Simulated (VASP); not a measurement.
# CaIn15P15 (a cell with a defect) in VASP: single point with HSE06

Aim: the single point of CaIn15P15 (a cell with a defect) with HSE06.

All numbers are computed with VASP 6.6.1; they aren't measurements. Logs are shortened: lines on timing, memory, paths and dates and some standing lists are left out, and cuts for length are marked.

**1. The cell of the first run**

The cell holds a defect, 31 atoms: a = 10.233 Å, b = 10.233 Å, c = 10.233 Å, α = 109.47°, β = 109.47°, γ = 109.47°.

**2. Single point, HSE06**

Input file POSCAR:

```
CaIn15P15
1.0
   -5.9082634705      5.9082634705     -5.9082634705
    5.9082634705      5.9082634705      5.9082634705
    5.9082634705     -5.9082634705     -5.9082634705
In Ca P
15 1 15
Direct
    0.0070235533      0.0052453075      0.0002811816
   -0.0063423640      0.2493493844      0.7353099698
   -0.0069582481      0.4833663135      0.4992421101
    0.0071501629      0.7498253088      0.2557216814
    0.2515105209     -0.0060191637      0.7440796745
    0.2513550210      0.4936043491      0.2446758762
    0.2516791827      0.7489578976     -0.0007940184
    0.4961590727     -0.0026136119      0.4994490711
    0.4961310631      0.2493671319      0.2479808116
    0.5069608739      0.5050467837     -0.0006506787
    0.5065051350      0.7486138596      0.7550055030
    0.7595608054      0.0159161793      0.2658069760
    0.7519727858      0.2491269378     -0.0003853449
    0.7480713014      0.5013788857      0.7515441852
    0.7521489923      0.7496573186      0.4994739830
    0.1973617523      0.2487997788      0.4995933010
    0.0026357538      0.0021710152      0.7445326969
    0.0023844572      0.4940040226      0.2525102681
    0.0023783621      0.7508772464      0.0012471011
    0.2505599514      0.0018321783      0.4998321991
    0.2503551193      0.2493916743      0.2525248723
    0.2499277650      0.4965695937     -0.0081140555
    0.2492365083      0.7407326079      0.7463276346
    0.5013936487      0.0013331236      0.2515274936
    0.5010176957      0.2494542492     -0.0015527621
    0.4975807836      0.4963453716      0.7467709188
    0.5010747186      0.7480116762      0.4998162821
    0.7575561734      0.0043580187      0.0077161085
    0.7492438297      0.2493243223      0.7474176882
    0.7493234437      0.4973932066      0.4997021693
    0.7579559775      0.7579938216      0.2549024722
```

Input file INCAR.step1:

```
SYSTEM = CaIn15P15
PREC = Accurate ; ENCUT = 400
EDIFF = 1E-5 ; ISMEAR = -1
SIGMA = 0.01 ; LREAL = Auto
LASPH = .TRUE. ; NELM = 120
ALGO = Normal ; ISIF = 2
LWAVE = .TRUE. ; GGA = PE
NBANDS = 161 ; GGA_COMPAT = .FALSE.
```

Input file INCAR.step2:

```
SYSTEM = CaIn15P15
PREC = Accurate ; ENCUT = 400
EDIFF = 1E-6 ; ISMEAR = -1
SIGMA = 0.01 ; LREAL = Auto
LASPH = .TRUE. ; NELM = 120
ALGO = Normal ; ISIF = 2
LWAVE = .FALSE. ; LCHARG = .TRUE.
GGA = PE ; LHFCALC = .TRUE.
HFSCREEN = 0.2079 ; PRECFOCK = Fast
LELF = .TRUE. ; LVHAR = .TRUE.
ISTART = 1 ; NBANDS = 161
GGA_COMPAT = .FALSE.
```

Input file KPOINTS:

```
Automatic mesh
0
Gamma
  1 1 1
  0.25 0.25 0.25
```

Potentials or basis: VASP PAW PBE potentials, release 64 (In_d, Ca_sv, P).

Command:

```console
cat potpaw_PBE.64/In_d/POTCAR potpaw_PBE.64/Ca_sv/POTCAR potpaw_PBE.64/P/POTCAR > POTCAR
cp INCAR.step1 INCAR
mpirun -np 1 vasp_std > vasp.out
cp INCAR.step2 INCAR
mpirun -np 1 vasp_std > vasp.out
```

OUTCAR:

```text
SYSTEM = CaIn15P15
   PREC = Accurate
   ENCUT = 400
   EDIFF = 1E-6
   ISMEAR = -1
   LREAL = Auto
   LASPH = .TRUE.
   NELM = 120
   ISIF = 2
   GGA = PE
   LHFCALC = .TRUE.
   HFSCREEN = 0.2079
   PRECFOCK = Fast
   ISTART = 1

 ion  position               nearest neighbor table
   1  0.007  0.005  0.000-  21 2.52  28 2.58  19 2.59  17 2.59
   2  0.994  0.249  0.735-  29 2.55  17 2.59  22 2.59  12 3.92   3 3.93
   3  0.993  0.483  0.499-  30 2.55  18 2.59  23 2.60  12 3.91   2 3.93
   4  0.007  0.750  0.256-  20 2.52  31 2.58  18 2.59  19 2.59
   5  0.252  0.994  0.744-  20 2.52  17 2.58  25 2.59  23 2.59
   6  0.251  0.494  0.245-  21 2.52  18 2.58  27 2.59  22 2.59
   7  0.252  0.749  0.999-  23 2.55  22 2.55  19 2.56  24 2.57
   8  0.496  0.997  0.499-  20 2.53  24 2.57  29 2.57  27 2.57
   9  0.496  0.249  0.248-  21 2.53  24 2.57  30 2.57  25 2.57
  10  0.507  0.505  0.999-  26 2.52  22 2.58  31 2.59  25 2.59
  11  0.507  0.749  0.755-  26 2.52  23 2.58  28 2.59  27 2.59
  12  0.760  0.016  0.266-  24 2.55  28 2.60  31 2.60   3 3.91   2 3.92
  13  0.752  0.249  1.000-  28 2.55  18 2.55  25 2.57  29 2.57
  14  0.748  0.501  0.752-  26 2.53  30 2.57  29 2.57  19 2.57
  15  0.752  0.750  0.499-  31 2.55  17 2.55  27 2.56  30 2.57
  16  0.197  0.249  0.500-  20 2.76  21 2.76  26 2.76
  17  0.003  0.002  0.745-  15 2.55   5 2.58   1 2.59   2 2.59
  18  0.002  0.494  0.253-  13 2.55   6 2.58   4 2.59   3 2.59
  19  0.002  0.751  0.001-   7 2.56  14 2.57   1 2.59   4 2.59
  20  0.251  0.002  0.500-   4 2.52   5 2.52   8 2.53  16 2.76
  21  0.250  0.249  0.253-   6 2.52   1 2.52   9 2.53  16 2.76
  22  0.250  0.497  0.992-   7 2.55  10 2.58   6 2.59   2 2.59
  23  0.249  0.741  0.746-   7 2.55  11 2.58   5 2.59   3 2.60
  24  0.501  0.001  0.252-  12 2.55   9 2.57   8 2.57   7 2.57
  25  0.501  0.249  0.998-  13 2.57   9 2.57   5 2.59  10 2.59
  26  0.498  0.496  0.747-  11 2.52  10 2.52  14 2.53  16 2.76
  27  0.501  0.748  0.500-  15 2.56   8 2.57   6 2.59  11 2.59
  28  0.758  0.004  0.008-  13 2.55   1 2.58  11 2.59  12 2.60
  29  0.749  0.249  0.747-   2 2.55   8 2.57  14 2.57  13 2.57
  30  0.749  0.497  0.500-   3 2.55  14 2.57   9 2.57  15 2.57
  31  0.758  0.758  0.255-  15 2.55   4 2.58  10 2.59  12 2.60

  LATTYP: Found a body centered cubic cell.
 ALAT       =    11.8165269410

  Lattice vectors:

 A1 = (  -5.9082634705,   5.9082634705,  -5.9082634705)
 A2 = (   5.9082634705,   5.9082634705,   5.9082634705)
 A3 = (   5.9082634705,  -5.9082634705,  -5.9082634705)

Analysis of symmetry for initial positions (statically):
=====================================================================
[... 174 lines left out ...]
   EFERMI_NEDOS =   21; number of points for ismear=-14 and -15
   IALGO  =     38    algorithm
   IMIX   =      1    mixing-type and parameters
     AMIX     =   0.40;   BMIX     =  1.00
     AMIX_MAG =   1.60;   BMIX_MAG =  1.00
  volume/ion in A,a.u.               =      26.61       179.59
  Fermi-wavevector in a.u.,A,eV,Ry     =   1.141951  2.157975 17.742721  1.304053
  Thomas-Fermi vector in A             =   2.278651
   LORBIT       =      0    0 simple, 1 ext, 2 COOP (PROOUT), +10 PAW based schemes
   GGA     = PE    functional components
   LHFCALC =     T    Hartree Fock is set to
   PRECFOCK=fast      Normal, Fast or Accurate (Low or Medium for compatibility)
   ENCUT4O =  -1.0   cutoff for four orbital integrals eV
   NKREDX  =     1    reduce k-point grid by
   NKREDY  =     1    reduce k-point grid by
   NKREDZ  =     1    reduce k-point grid by
   AEXX    =    0.2500 exact exchange contribution
   HFSCREEN=    0.2079 screening length (either q_TF or 0.3 A-1)
   HFSCREENC=   0.2079 screening length for correlation (either q_TF or 0.3 A-1)
   ENCUTFOCK=  -1.0 apply spherical cutoff to Coloumb kernel
   IVDW    =     0    specifies the selected vdW correction
   LEPSILON=     F    determine dielectric tensor
   LRPA    =     F    only Hartree local field effects (RPA)
 non-spin polarized calculation
  energy-cutoff  :      400.00
  volume of cell :      824.97
 maximum number of plane-waves:     14996
 NGX is ok and might be reduce to    70
  NGX = 36; NGY = 36; NGZ = 36

 number of electron     280.0000025 magnetization

 Free energy of the ion-electron system (eV)
  ---------------------------------------------------
  ext. energy  EPLUGINS =         0.00000000
  ---------------------------------------------------
  free energy    TOTEN  =      -150.45485809 eV

  energy without entropy =     -150.45485809  energy(sigma->0) =     -150.45485809

 E-fermi :   4.0472     XC(G=0):  -7.5471

 val. band max:        3.7761271045   @ k =   0.2500   0.2500   0.2500
 cond. band min:       5.7696373727   @ k =   0.2500   0.2500   0.2500
 fundamental gap:      1.9935102682
 Fermi energy:         4.0472283318

 k-point     1 :       0.2500    0.2500    0.2500
  band No.  band energies     occupation
      1     -39.5813      2.00000
      2     -19.1554      2.00000
      3     -19.1549      2.00000
      4     -19.1380      2.00000
      5     -11.9562      2.00000
      6     -11.9511      2.00000
[... 144 lines left out ...]
    151       7.4874      0.00000
    152       7.5132      0.00000
 [bands above 152 left out]

------------------------ aborting loop because EDIFF is reached ----------------------------------------

  FORCE on cell =-STRESS in cart. coord.  units (eV):
  Direction    XX          YY          ZZ          XY          YZ          ZX
  --------------------------------------------------------------------------------------
  -------------------------------------------------------------------------------------
  Total       -4.9433477     -4.9463059     -4.8678651     -1.5027844     -1.3641928      1.4573535
  in kB       -9.6004633     -9.6062084     -9.4538687     -2.9185538     -2.6493955      2.8303225
  external PRESSURE =      -9.5535135 kB  Pullay stress =       0.0000000 kB

 VOLUME and BASIS-vectors are now :
 -----------------------------------------------------------------------------
  energy-cutoff  :      400.00
  volume of cell :      824.97
      direct lattice vectors                 reciprocal lattice vectors
    -5.908263470  5.908263470 -5.908263470     0.000000000  0.084627235 -0.084627235
     5.908263470  5.908263470  5.908263470     0.084627235  0.084627235  0.000000000
     5.908263470 -5.908263470 -5.908263470     0.084627235  0.000000000 -0.084627235

 POSITION                                       TOTAL-FORCE (eV/Angst)
 -----------------------------------------------------------------------------------
     -0.00885      0.07083     -0.01217         0.014906      0.026956     -0.027307
     -0.05316      2.99961     -8.74197         0.162542     -0.157308     -0.114712
     -0.06164      5.77335     -5.96095         0.160973      0.112161      0.159242
      5.89879      2.96154      2.87705         0.011290      0.026735     -0.023556
      8.78293      2.96247     -0.00951        -0.027966      0.024535      0.018116
      2.87688      2.95581     -0.01434        -0.026793     -0.013012     -0.020762
[... 23 lines left out ...]
      1.46390      4.41356     -4.44084        -0.044977      0.000482     -0.039332
      1.50625      7.45060     -1.50581         0.035693     -0.002044     -0.008138
 -----------------------------------------------------------------------------------
    total drift:                                0.003461      0.003361      0.003109

  FREE ENERGIE OF THE ION-ELECTRON SYSTEM (eV)
  ---------------------------------------------------
  free  energy   TOTEN  =      -150.4548580900 eV

  energy  without entropy=     -150.4548580900  energy(sigma->0) =     -150.45485809
```

OSZICAR.step1:

```text
N       E                     dE             d eps       ncg     rms          rms(c)
DAV:   1     0.293946603365E+04    0.29395E+04   -0.10432E+05   322   0.166E+03
DAV:   2     0.387231421589E+03   -0.25522E+04   -0.25092E+04   322   0.484E+02
DAV:   3    -0.895808024471E+02   -0.47681E+03   -0.45554E+03   379   0.222E+02
DAV:   4    -0.131633136338E+03   -0.42052E+02   -0.41535E+02   388   0.632E+01
DAV:   5    -0.133947010541E+03   -0.23139E+01   -0.23029E+01   516   0.123E+01    0.223E+01
DAV:   6    -0.127050589738E+03    0.68964E+01   -0.17048E+01   420   0.199E+01    0.127E+01
DAV:   7    -0.126856630302E+03    0.19396E+00   -0.81265E+00   468   0.712E+00    0.475E+00
DAV:   8    -0.126808887304E+03    0.47743E-01   -0.12192E+00   420   0.466E+00    0.303E+00
DAV:   9    -0.126821414448E+03   -0.12527E-01   -0.13251E-01   420   0.209E+00    0.104E+00
DAV:  10    -0.126824641769E+03   -0.32273E-02   -0.26684E-02   516   0.846E-01    0.485E-01
DAV:  11    -0.126826842101E+03   -0.22003E-02   -0.83710E-03   412   0.346E-01    0.213E-01
DAV:  12    -0.126827040259E+03   -0.19816E-03   -0.11987E-03   468   0.169E-01    0.101E-01
DAV:  13    -0.126827195785E+03   -0.15553E-03   -0.20503E-04   308   0.616E-02    0.451E-02
DAV:  14    -0.126827221058E+03   -0.25273E-04   -0.53072E-05   308   0.353E-02    0.272E-02
DAV:  15    -0.126827224930E+03   -0.38722E-05   -0.15192E-05   204   0.200E-02
   1 F= -.12682722E+03 E0= -.12682722E+03  d E =-.425830E-11
```

Run time: 62 min. Hardware: 1 thread of AMD EPYC 7R13, shared host; peak memory 0.94 GiB.

Results:

- Free energy: -150.4549 eV
- Pressure: -1.0 GPa
- Largest force: 0.257 eV/Å
- Band gap on the k mesh: 1.99 eV

Forces in eV/Å, atoms in the order of the input:
```
In   0.015  0.027 -0.027
In   0.163 -0.157 -0.115
In   0.161  0.112  0.159
In   0.011  0.027 -0.024
In  -0.028  0.025  0.018
In  -0.027 -0.013 -0.021
In  -0.010 -0.013  0.015
In   0.003 -0.025  0.006
In   0.005 -0.007  0.027
In  -0.033  0.020  0.014
In  -0.024 -0.015 -0.024
In  -0.118 -0.162  0.160
In   0.025 -0.020 -0.017
In   0.024 -0.004  0.000
In   0.018  0.009  0.018
Ca  -0.049  0.056 -0.054
P   -0.008 -0.001  0.028
P   -0.013 -0.028  0.004
P   -0.030 -0.006  0.001
P   -0.104 -0.122 -0.104
P   -0.112  0.104  0.123
P    0.001  0.005  0.037
P    0.002 -0.030 -0.015
P    0.003  0.037 -0.040
P    0.003  0.002 -0.023
P    0.130  0.104 -0.106
P    0.002  0.027  0.004
P    0.034  0.011  0.003
P   -0.035  0.042  0.000
P   -0.045  0.000 -0.039
P    0.036 -0.002 -0.008
```

Caveat: the k points lie up to 0.75 Å⁻¹ apart; the PAW data sets were made with another functional, which shifts forces and pressure a little; spin-orbit coupling is left out, which moves the levels of the heavy elements.
